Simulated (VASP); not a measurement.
# BaZrO3 (Pm-3m) in VASP: single point with PBEsol

Aim: the single point of BaZrO3 with PBEsol.

Program: VASP 6.6.1. These are calculated values, not measurements. Logs are shortened: lines on timing, memory, paths and dates and some standing lists are left out, and cuts for length are marked.

## Step 1: The cell of the first run

The structure is cubic, space group Pm-3m (No. 221). Conventional cell: a = 4.181 Å, b = 4.181 Å, c = 4.181 Å, α = 90.00°, β = 90.00°, γ = 90.00°. Ba (site symmetry m-3m) has 12 O at 2.96 Å and 8 Zr at 3.62 Å within 3.9 Å. Zr (site symmetry m-3m) has 6 O at 2.09 Å within 2.8 Å. Within 2.8 Å of O (site symmetry 4/mmm) lie 2 Zr at 2.09 Å.

## Step 2: Single point, PBEsol

File INCAR:

```
SYSTEM = BaZrO3
  PREC = Accurate
  ENCUT = 1340
  EDIFF = 1E-6
  ISMEAR = 0
  SIGMA = 0.02
  LREAL = .FALSE.
  LASPH = .TRUE.
  NELM = 120
  ALGO = Normal
  ISIF = 2
  LWAVE = .FALSE.
  LCHARG = .FALSE.
  GGA = PS
  NBANDS = 28
  GGA_COMPAT = .FALSE.
```

File KPOINTS:

```
Automatic mesh
0
G
  6 6 6
  0 0 0
```

File POSCAR:

```
BaZrO3
1.0
    4.1807189684      0.0000000000      0.0000000000
    0.0000000000      4.1807189684      0.0000000000
    0.0000000000      0.0000000000      4.1807189684
Ba Zr O
1 1 3
Direct
    0.0000000000      0.0000000000      0.0000000000
    0.5000000000      0.5000000000      0.5000000000
    0.5000000000      0.5000000000      0.0000000000
    0.0000000000      0.5000000000      0.5000000000
    0.5000000000      0.0000000000      0.5000000000
```

Potentials or basis: VASP PAW PBE potentials, release 64 (Ba_sv, Zr_sv, O_h).

The run is started by

```sh
> cat potpaw_PBE.64/Ba_sv/POTCAR potpaw_PBE.64/Zr_sv/POTCAR potpaw_PBE.64/O_h/POTCAR > POTCAR
> mpirun -np 1 vasp_std > vasp.out
```

OUTCAR:

```text
SYSTEM = BaZrO3
   PREC = Accurate
   ENCUT = 1340
   EDIFF = 1E-6
   ISMEAR = 0
   LREAL = .FALSE.
   LASPH = .TRUE.
   NELM = 120
   ISIF = 2
   GGA = PS

 ion  position               nearest neighbor table
   1  0.000  0.000  0.000-   3 2.96   4 2.96   5 2.96   4 2.96   5 2.96   3 2.96   4 2.96   4 2.96
                             3 2.96   5 2.96   5 2.96   3 2.96   2 3.62   2 3.62   2 3.62   2 3.62
   2  0.500  0.500  0.500-   3 2.09   4 2.09   5 2.09   3 2.09   5 2.09   4 2.09   1 3.62   1 3.62
                             1 3.62   1 3.62   1 3.62   1 3.62   1 3.62   1 3.62
   3  0.500  0.500  0.000-   2 2.09   2 2.09   1 2.96   1 2.96   1 2.96   1 2.96
   4  0.000  0.500  0.500-   2 2.09   2 2.09   1 2.96   1 2.96   1 2.96   1 2.96
   5  0.500  0.000  0.500-   2 2.09   2 2.09   1 2.96   1 2.96   1 2.96   1 2.96

  LATTYP: Found a simple cubic cell.
 ALAT       =     4.1807189684

  Lattice vectors:

 A1 = (   4.1807189684,   0.0000000000,   0.0000000000)
 A2 = (   0.0000000000,   4.1807189684,   0.0000000000)
 A3 = (   0.0000000000,   0.0000000000,   4.1807189684)

Analysis of symmetry for initial positions (statically):
=====================================================================
 Subroutine PRICEL returns:
 Original cell was already a primitive cell.

 Routine SETGRP: Setting up the symmetry group for a
 simple cubic supercell.

 Subroutine GETGRP returns: Found 48 space group operations
 (whereof 48 operations were pure point group operations)
 out of a pool of 48 trial point group operations.

The static configuration has the point symmetry O_h .

Analysis of symmetry for dynamics (positions and initial velocities):
=====================================================================
 Subroutine PRICEL returns:
 Original cell was already a primitive cell.

 Routine SETGRP: Setting up the symmetry group for a
 simple cubic supercell.

 Subroutine GETGRP returns: Found 48 space group operations
 (whereof 48 operations were pure point group operations)
 out of a pool of 48 trial point group operations.

The dynamic configuration has the point symmetry O_h .

 Subroutine INISYM returns: Found 48 space group operations
 (whereof 48 operations are pure point group operations),
 and found     1 'primitive' translations

----------------------------------------------------------------------------------------

                                     Primitive cell

  volume of cell :      73.0723
[... 91 lines left out ...]
   LREAL  =      F    real-space projection
   EDIFFG = 0.1E-04   stopping-criterion for IOM
   NSW    =      0    number of steps for IOM
   IBRION =     -1    ionic relax: 0-MD 1-quasi-New 2-CG
   NFREE  =      0    steps in history (QN), initial steepest desc. (CG)
   ISIF   =      2    stress and relaxation
   ISYM   =      2    0-nonsym 1-usesym 2-fastsym
   POTIM  = 0.5000    time-step for ionic-motion
   TEBEG  =    0.0;   TEEND  =   0.0 temperature during run
   PSTRESS=    0.0 pullay stress
   NELECT =      40.0000    total number of electrons
   NUPDOWN=      -1.0000    fix difference up-down
   EMIN   =  10.00;   EMAX   =-10.00  energy-range for DOS
   EFERMI =   0.00;   METHOD = LEGACY
   ISMEAR =     0;   SIGMA  =   0.02  broadening in eV -4-tet -1-fermi 0-gaus
   EFERMI_NEDOS =   21; number of points for ismear=-14 and -15
   IALGO  =     38    algorithm
   IMIX   =      4    mixing-type and parameters
     AMIX     =   0.40;   BMIX     =  1.00
     AMIX_MAG =   1.60;   BMIX_MAG =  1.00
  volume/ion in A,a.u.               =      14.61        98.62
  Fermi-wavevector in a.u.,A,eV,Ry     =   1.339195  2.530712 24.401281  1.793444
  Thomas-Fermi vector in A             =   2.467606
   LORBIT       =      0    0 simple, 1 ext, 2 COOP (PROOUT), +10 PAW based schemes
   GGA     = PS    functional components
   LHFCALC =     F    Hartree Fock is set to
   AEXX    =    0.0000 exact exchange contribution
   IVDW    =     0    specifies the selected vdW correction
   LEPSILON=     F    determine dielectric tensor
   LRPA    =     F    only Hartree local field effects (RPA)
 non-spin polarized calculation
 Gauss-broadening in eV      SIGMA  =   0.02
  energy-cutoff  :     1340.00
  volume of cell :       73.07
 maximum number of plane-waves:      8217
 NGX is ok and might be reduce to    50
   NGX = 25   NGY = 25   NGZ = 25

 number of electron      40.0000000 magnetization

 Free energy of the ion-electron system (eV)
  ---------------------------------------------------
  ext. energy  EPLUGINS =         0.00000000
  ---------------------------------------------------
  free energy    TOTEN  =       -43.64173477 eV

  energy without entropy =      -43.64173477  energy(sigma->0) =      -43.64173477

 E-fermi :   4.2517     XC(G=0): -11.0641

 val. band max:        4.0008009302   @ k =   0.5000   0.5000   0.5000
 cond. band min:       7.1280462863   @ k =   0.0000   0.0000   0.0000
 fundamental gap:      3.1272453561
 Fermi energy:         4.2516629250

 k-point     1 :       0.0000    0.0000    0.0000
  band No.  band energies     occupation
      1     -42.8234      2.00000
      2     -21.2140      2.00000
      3     -21.0446      2.00000
      4     -21.0446      2.00000
      5     -21.0446      2.00000
      6     -12.2970      2.00000
[... 609 lines left out ...]
     27      13.2194      0.00000
     28      13.2194      0.00000

------------------------ aborting loop because EDIFF is reached ----------------------------------------

  FORCE on cell =-STRESS in cart. coord.  units (eV):
  Direction    XX          YY          ZZ          XY          YZ          ZX
  --------------------------------------------------------------------------------------
  -------------------------------------------------------------------------------------
  Total        0.4742414      0.4742414      0.4742414      0.0000000     -0.0000000      0.0000000
  in kB       10.3981750     10.3981750     10.3981750      0.0000000     -0.0000000      0.0000000
  external PRESSURE =      10.3981750 kB  Pullay stress =       0.0000000 kB

 VOLUME and BASIS-vectors are now :
 -----------------------------------------------------------------------------
  energy-cutoff  :     1340.00
  volume of cell :       73.07
      direct lattice vectors                 reciprocal lattice vectors
     4.180718968  0.000000000  0.000000000     0.239193308  0.000000000  0.000000000
     0.000000000  4.180718968  0.000000000     0.000000000  0.239193308  0.000000000
     0.000000000  0.000000000  4.180718968     0.000000000  0.000000000  0.239193308

 POSITION                                       TOTAL-FORCE (eV/Angst)
 -----------------------------------------------------------------------------------
      0.00000      0.00000      0.00000         0.000000      0.000000      0.000000
      2.09036      2.09036      2.09036         0.000000      0.000000      0.000000
      2.09036      2.09036      0.00000         0.000000      0.000000      0.000000
      0.00000      2.09036      2.09036         0.000000      0.000000      0.000000
      2.09036      0.00000      2.09036         0.000000      0.000000      0.000000
 -----------------------------------------------------------------------------------
    total drift:                                0.000000     -0.000000      0.000000

  FREE ENERGIE OF THE ION-ELECTRON SYSTEM (eV)
  ---------------------------------------------------
  free  energy   TOTEN  =       -43.6417347679 eV

  energy  without entropy=      -43.6417347679  energy(sigma->0) =      -43.64173477
```

stdout:

```text
POSCAR found type information on POSCAR BaZrO
 POSCAR found :  3 types and       5 ions
 scaLAPACK will be used
 -----------------------------------------------------------------------------
|                                                                             |
|                                                                             |
|     You enforced a specific xc type in the INCAR file but a different       |
|     I HOPE YOU KNOW WHAT YOU ARE DOING!                                     |
|                                                                             |
 -----------------------------------------------------------------------------

 LDA part: xc-table for (Slater+PW92), standard interpolation
 POSCAR, INCAR and KPOINTS ok, starting setup
 FFT: planning ... GRIDC
 FFT: planning ... GRID_SOFT
 FFT: planning ... GRID
 WAVECAR not read
 entering main loop
```

It took 1.8 min on 1 thread of Intel Xeon Platinum 8488C (Sapphire Rapids), shared host; peak memory 0.45 GiB.

Results:

* Free energy: -43.6417 eV
* Pressure: 1.0 GPa
* Band gap on the k mesh: 3.13 eV (least direct gap 3.34 eV)

Levels at points of the mesh, in eV from the valence-band top:
| k point | band 18 | band 19 | band 20 | band 21 | band 22 | band 23 |
| --- | --- | --- | --- | --- | --- | --- |
| (0.00, 0.00, 0.00) | -0.21 | -0.21 | -0.21 | 3.13 | 3.13 | 3.13 |
| (0.50, 0.00, 0.00) | -1.74 | -0.44 | -0.44 | 3.59 | 5.74 | 5.74 |
| (0.50, 0.50, 0.00) | -0.94 | -0.77 | -0.08 | 5.70 | 5.70 | 6.47 |
| (0.50, 0.50, 0.50) | 0.00 | 0.00 | 0.00 | 5.94 | 5.94 | 5.94 |

Caveat: the PAW data sets were made with another functional, which shifts forces and pressure a little; spin-orbit coupling is left out, which moves the levels of the heavy elements.
